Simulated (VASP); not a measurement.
# WS2 (P6_3/mmc) in VASP: further runs, part 2 of 2

VASP 6.6.1. The steps go on from the part before.

**4. Single point, r2SCAN+rVV10**

This run uses another cell than the first one, of 18.12 Å³/atom.

The input, POSCAR:

```
WS2
1.0
    3.1699447676      0.0000000000      0.0000000000
   -1.5849723838      2.7452526973      0.0000000000
    0.0000000000      0.0000000000     12.4911938316
W S
2 4
Direct
    0.6666666667      0.3333333333      0.2500000000
    0.3333333333      0.6666666667      0.7500000000
    0.6666666667      0.3333333333      0.6248928680
    0.3333333333      0.6666666667      0.3751071320
    0.6666666667      0.3333333333      0.8751071320
    0.3333333333      0.6666666667      0.1248928680
```

The input, INCAR.step1:

```
PREC = Accurate
ENCUT = 520
ISMEAR = -1
SIGMA = 0.02
LREAL = False
LASPH = True
NELM = 80
NBANDS = 35
GGA = PE
ALGO = Normal
EDIFF = 1E-4
LWAVE = True
LCHARG = False
```

The input, INCAR.step2:

```
PREC = Accurate
ENCUT = 520
EDIFF = 1E-6
ISMEAR = -1
SIGMA = 0.02
LREAL = False
LASPH = True
NELM = 80
ALGO = Normal
ISIF = 2
LWAVE = False
LCHARG = True
METAGGA = R2SCAN
LMIXTAU = True
LUSE_VDW = True
IVDW_NL = 2
BPARAM = 11.95
CPARAM = 0.0093
LELF = True
LVHAR = True
NBANDS = 35
ISTART = 1
```

The input, KPOINTS:

```
regular mesh
0
Gamma
  12 12 2
```

Potentials or basis: VASP PAW PBE potentials, release 64 (W_sv, S).

Started as:

```bash
$ cat potpaw_PBE.64/W_sv/POTCAR potpaw_PBE.64/S/POTCAR > POTCAR
$ cp INCAR.step1 INCAR
$ mpirun -np 1 vasp_std > vasp.out
$ cp INCAR.step2 INCAR
$ mpirun -np 1 vasp_std > vasp.out
```

OUTCAR:

```text
PREC = Accurate
   ENCUT = 520
   EDIFF = 1E-6
   ISMEAR = -1
   LREAL = False
   LASPH = True
   NELM = 80
   ISIF = 2
   METAGGA = R2SCAN
   IVDW_NL = 2
   BPARAM = 11.95
   ISTART = 1

 ion  position               nearest neighbor table
   1  0.667  0.333  0.250-   4 2.41   6 2.41   4 2.41   6 2.41   4 2.41   6 2.41
   2  0.333  0.667  0.750-   3 2.41   5 2.41   3 2.41   5 2.41   3 2.41   5 2.41
   3  0.667  0.333  0.625-   2 2.41   2 2.41   2 2.41
   4  0.333  0.667  0.375-   1 2.41   1 2.41   1 2.41
   5  0.667  0.333  0.875-   2 2.41   2 2.41   2 2.41
   6  0.333  0.667  0.125-   1 2.41   1 2.41   1 2.41

  LATTYP: Found a hexagonal cell.
 ALAT       =     3.1699447676
 C/A-ratio  =     3.9405083518

  Lattice vectors:

 A1 = (   3.1699447676,   0.0000000000,   0.0000000000)
 A2 = (  -1.5849723838,   2.7452526973,   0.0000000000)
 A3 = (   0.0000000000,   0.0000000000,  12.4911938316)

Analysis of symmetry for initial positions (statically):
=====================================================================
 Subroutine PRICEL returns:
 Original cell was already a primitive cell.

 Routine SETGRP: Setting up the symmetry group for a
 hexagonal supercell.

 Subroutine GETGRP returns: Found 24 space group operations
 (whereof 12 operations were pure point group operations)
 out of a pool of 24 trial point group operations.

The static configuration has the point symmetry D_3d.
 The point group associated with its full space group is D_6h.

Analysis of symmetry for dynamics (positions and initial velocities):
=====================================================================
 Subroutine PRICEL returns:
 Original cell was already a primitive cell.

 Routine SETGRP: Setting up the symmetry group for a
 hexagonal supercell.

 Subroutine GETGRP returns: Found 24 space group operations
[... 133 lines left out ...]
  volume/ion in A,a.u.               =      18.12       122.26
  Fermi-wavevector in a.u.,A,eV,Ry     =   1.280354  2.419518 22.304106  1.639306
  Thomas-Fermi vector in A             =   2.412786
   LORBIT       =      0    0 simple, 1 ext, 2 COOP (PROOUT), +10 PAW based schemes
   METAGGA = R2SCAN    functional components
   LHFCALC =     F    Hartree Fock is set to
   AEXX    =    0.0000 exact exchange contribution
   IVDW_NL    =     2    kernel type
   BPARAM     =11.9500
   IVDW    =     0    specifies the selected vdW correction
   LEPSILON=     F    determine dielectric tensor
   LRPA    =     F    only Hartree local field effects (RPA)
 non-spin polarized calculation
  energy-cutoff  :      520.00
  volume of cell :      108.70
 maximum number of plane-waves:      2947
 NGX is ok and might be reduce to    24
   NGX = 11   NGY = 11   NGZ = 47

 number of electron      52.0000003 magnetization

 Free energy of the ion-electron system (eV)
  ---------------------------------------------------
  ext. energy  EPLUGINS =         0.00000000
  ---------------------------------------------------
  free energy    TOTEN  =      -139.19034569 eV

  energy without entropy =     -139.19034569  energy(sigma->0) =     -139.19034569

 E-fermi :   7.5684     XC(G=0): -11.5765

 val. band max:        7.0610352516   @ k =   0.0000   0.0000   0.0000
 cond. band min:       8.2061612893   @ k =   0.1667   0.1667   0.0000
 fundamental gap:      1.1451260377
 Fermi energy:         7.5684401408

 k-point     1 :       0.0000    0.0000    0.0000
  band No.  band energies     occupation
      1     -69.5283      2.00000
      2     -69.5282      2.00000
      3     -33.1277      2.00000
      4     -33.1277      2.00000
      5     -32.9594      2.00000
      6     -32.9594      2.00000
[... 901 lines left out ...]
     34      11.1560      0.00000
     35      13.4345      0.00000

 [... further k-points ...]

------------------------ aborting loop because EDIFF is reached ----------------------------------------

  FORCE on cell =-STRESS in cart. coord.  units (eV):
  Direction    XX          YY          ZZ          XY          YZ          ZX
  --------------------------------------------------------------------------------------
  -------------------------------------------------------------------------------------
  Total        0.3145596      0.3145596      0.2162747      0.0000000      0.0000000     -0.0000000
  in kB        4.6363430      4.6363430      3.1877067      0.0000000      0.0000000     -0.0000000
  external PRESSURE =       4.1534643 kB  Pullay stress =       0.0000000 kB

 VOLUME and BASIS-vectors are now :
 -----------------------------------------------------------------------------
  energy-cutoff  :      520.00
  volume of cell :      108.70
      direct lattice vectors                 reciprocal lattice vectors
     3.169944768  0.000000000  0.000000000     0.315462910  0.182132596  0.000000000
    -1.584972384  2.745252697  0.000000000     0.000000000  0.364265192  0.000000000
     0.000000000  0.000000000 12.491193832     0.000000000  0.000000000  0.080056399

 POSITION                                       TOTAL-FORCE (eV/Angst)
 -----------------------------------------------------------------------------------
      1.58497      0.91508      3.12280        -0.000000     -0.000000      0.000000
     -0.00000      1.83017      9.36840         0.000000     -0.000000      0.000000
      1.58497      0.91508      7.80566        -0.000000      0.000000     -0.041692
     -0.00000      1.83017      4.68554         0.000000      0.000000      0.041692
      1.58497      0.91508     10.93113        -0.000000      0.000000      0.041692
     -0.00000      1.83017      1.56006         0.000000      0.000000     -0.041692
 -----------------------------------------------------------------------------------
    total drift:                               -0.000000      0.000000     -0.000000

  FREE ENERGIE OF THE ION-ELECTRON SYSTEM (eV)
  ---------------------------------------------------
  free  energy   TOTEN  =      -139.1903456942 eV

  energy  without entropy=     -139.1903456942  energy(sigma->0) =     -139.19034569
```

Wall time 4.8 min (1 thread of AMD EPYC 9R45 (Zen 5), shared host); peak memory 0.48 GiB.

Results:

| Item | Value |
| --- | --- |
| Free energy | -139.1903 eV |
| Pressure | 0.4 GPa |
| Largest force | 0.042 eV/Å |
| Band gap on the k mesh | 1.15 eV (least direct gap 1.90 eV) |

Forces on the atoms (eV/Å):
```
W    0.000  0.000  0.000
W    0.000  0.000  0.000
S    0.000  0.000 -0.042
S    0.000  0.000  0.042
S    0.000  0.000  0.042
S    0.000  0.000 -0.042
```

Stress tensor (GPa, compression positive):
```
0.46 0.00 0.00
0.00 0.46 0.00
0.00 0.00 0.32
```

Levels at points of the mesh, in eV from the valence-band top:
| k point | band 24 | band 25 | band 26 | band 27 | band 28 | band 29 |
| --- | --- | --- | --- | --- | --- | --- |
| (0.00, 0.00, 0.00) | -1.72 | -1.16 | 0.00 | 2.44 | 2.44 | 2.45 |
| (0.50, 0.00, 0.00) | -1.98 | -1.77 | -1.60 | 2.39 | 2.43 | 2.72 |
| (0.00, 0.00, 0.50) | -2.40 | -0.33 | -0.33 | 2.43 | 2.43 | 2.43 |
| (0.50, 0.00, 0.50) | -2.06 | -1.67 | -1.67 | 2.40 | 2.40 | 2.86 |

Caveat: the PAW data sets were made with another functional, which shifts forces and pressure a little; spin-orbit coupling is left out, which moves the levels of the heavy elements. A k mesh can miss the band edges.

**5. Single point, r2SCAN**

This run uses another cell than the first one, of 18.12 Å³/atom.

POSCAR is that of step 4.

The input, INCAR.step1:

```
SYSTEM = WS2
ALGO = Normal ; EDIFF = 1E-4
ENCUT = 520 ; GGA = PE
ISMEAR = 0 ; LASPH = .TRUE.
LCHARG = .FALSE. ; LREAL = .FALSE.
LWAVE = .TRUE. ; NBANDS = 35
NELM = 60 ; PREC = Accurate
SIGMA = 0.01
```

The input, INCAR.step2:

```
SYSTEM = WS2
ALGO = Normal ; EDIFF = 1E-7
ENCUT = 520 ; ISIF = 2
ISMEAR = 0 ; ISTART = 1
LASPH = .TRUE. ; LCHARG = .FALSE.
LMIXTAU = .TRUE. ; LREAL = .FALSE.
LWAVE = .FALSE. ; METAGGA = R2SCAN
NBANDS = 35 ; NELM = 60
PREC = Accurate ; SIGMA = 0.01
```

The input, KPOINTS:

```
k-points
0
G
  12 12 2
  0 0 0
```

Potentials or basis: VASP PAW PBE potentials, release 64 (W_sv, S).

Started as:

```bash
$ cat potpaw_PBE.64/W_sv/POTCAR potpaw_PBE.64/S/POTCAR > POTCAR
$ cp INCAR.step1 INCAR
$ mpirun -np 1 vasp_std > vasp.out
$ cp INCAR.step2 INCAR
$ mpirun -np 1 vasp_std > vasp.out
```

OUTCAR:

```text
SYSTEM = WS2
   EDIFF = 1E-7
   ENCUT = 520
   ISIF = 2
   ISMEAR = 0
   ISTART = 1
   LASPH = .TRUE.
   LREAL = .FALSE.
   METAGGA = R2SCAN
   NELM = 60
   PREC = Accurate

 ion  position               nearest neighbor table
   1  0.667  0.333  0.250-   4 2.41   6 2.41   4 2.41   6 2.41   4 2.41   6 2.41
   2  0.333  0.667  0.750-   3 2.41   5 2.41   3 2.41   5 2.41   3 2.41   5 2.41
   3  0.667  0.333  0.625-   2 2.41   2 2.41   2 2.41
   4  0.333  0.667  0.375-   1 2.41   1 2.41   1 2.41
   5  0.667  0.333  0.875-   2 2.41   2 2.41   2 2.41
[... 1123 lines left out ...]
  -------------------------------------------------------------------------------------
  Total        1.0402667      1.0402667      0.8520972      0.0000000      0.0000000     -0.0000000
  in kB       15.3326532     15.3326532     12.5591935      0.0000000      0.0000000     -0.0000000
  external PRESSURE =      14.4081666 kB  Pullay stress =       0.0000000 kB

 VOLUME and BASIS-vectors are now :
 -----------------------------------------------------------------------------
  energy-cutoff  :      520.00
  volume of cell :      108.70
      direct lattice vectors                 reciprocal lattice vectors
     3.169944768  0.000000000  0.000000000     0.315462910  0.182132596  0.000000000
    -1.584972384  2.745252697  0.000000000     0.000000000  0.364265192  0.000000000
     0.000000000  0.000000000 12.491193832     0.000000000  0.000000000  0.080056399

 POSITION                                       TOTAL-FORCE (eV/Angst)
 -----------------------------------------------------------------------------------
      1.58497      0.91508      3.12280        -0.000000      0.000000      0.000000
     -0.00000      1.83017      9.36840        -0.000000     -0.000000      0.000000
      1.58497      0.91508      7.80566         0.000000     -0.000000      0.029706
     -0.00000      1.83017      4.68554        -0.000000      0.000000     -0.029706
      1.58497      0.91508     10.93113         0.000000     -0.000000     -0.029706
     -0.00000      1.83017      1.56006        -0.000000      0.000000      0.029706
 -----------------------------------------------------------------------------------
    total drift:                               -0.000000      0.000000     -0.000000

  FREE ENERGIE OF THE ION-ELECTRON SYSTEM (eV)
  ---------------------------------------------------
  free  energy   TOTEN  =      -140.1408178846 eV

  energy  without entropy=     -140.1408178846  energy(sigma->0) =     -140.14081788
```

Wall time 4.9 min (1 thread of AMD EPYC 9R45 (Zen 5), shared host); peak memory 0.27 GiB.

Results:

```yaml
Free_energy: -140.1408 eV
Pressure: 1.4 GPa
Largest_force: 0.030 eV/Å
Band_gap_on_the_k_mesh: 1.17 eV (least direct gap 1.90 eV)
```

Forces in eV/Å, atoms in the order of the input:
```
W    0.000  0.000  0.000
W    0.000  0.000  0.000
S    0.000  0.000  0.030
S    0.000  0.000 -0.030
S    0.000  0.000 -0.030
S    0.000  0.000  0.030
```

Caveat: the PAW data sets were made with another functional, which shifts forces and pressure a little; spin-orbit coupling is left out, which moves the levels of the heavy elements. A k mesh can miss the band edges.

**6. Summary**

| level | cell | smearing | gap on the mesh (eV) | pressure (GPa) | largest force (eV/Å) |
| --- | --- | --- | --- | --- | --- |
| PBE+D3(BJ) | a = 3.154, b = 3.154, c = 12.148 Å, angles 90.0, 90.0, 120.0°, 6 atoms, atomic positions A | fermi-dirac 0.02 eV | 0.91 | 0.0 | - |
| PBE | a = 3.170, b = 3.170, c = 12.491 Å, angles 90.0, 90.0, 120.0°, 6 atoms, atomic positions B | fermi-dirac 0.02 eV | 1.06 | 3.2 | 0.20 |
| r2SCAN+rVV10 | a = 3.170, b = 3.170, c = 12.491 Å, angles 90.0, 90.0, 120.0°, 6 atoms, atomic positions B | fermi-dirac 0.02 eV | 1.15 | 0.4 | 0.04 |
| r2SCAN | a = 3.170, b = 3.170, c = 12.491 Å, angles 90.0, 90.0, 120.0°, 6 atoms, atomic positions B | gaussian 0.01 eV | 1.17 | 1.4 | 0.03 |

Alike in all rows: task single point; potentials or basis VASP PAW PBE potentials, release 64 (W_sv, S); no spin polarisation; k mesh 12 × 12 × 2; cutoff (eV) 520.

Caveats: spin-orbit coupling is left out, which moves the levels of the heavy elements; the PAW data sets were made with another functional, which shifts forces and pressure a little (at least some runs); the cell stands under pressure (at least some runs); this functional lacks dispersion, which binds layers or chains, so the pressure and a relaxed spacing across them are unreliable (at least some runs).

Total energies depend on the potentials used, so only differences within one code and one set of settings carry meaning.
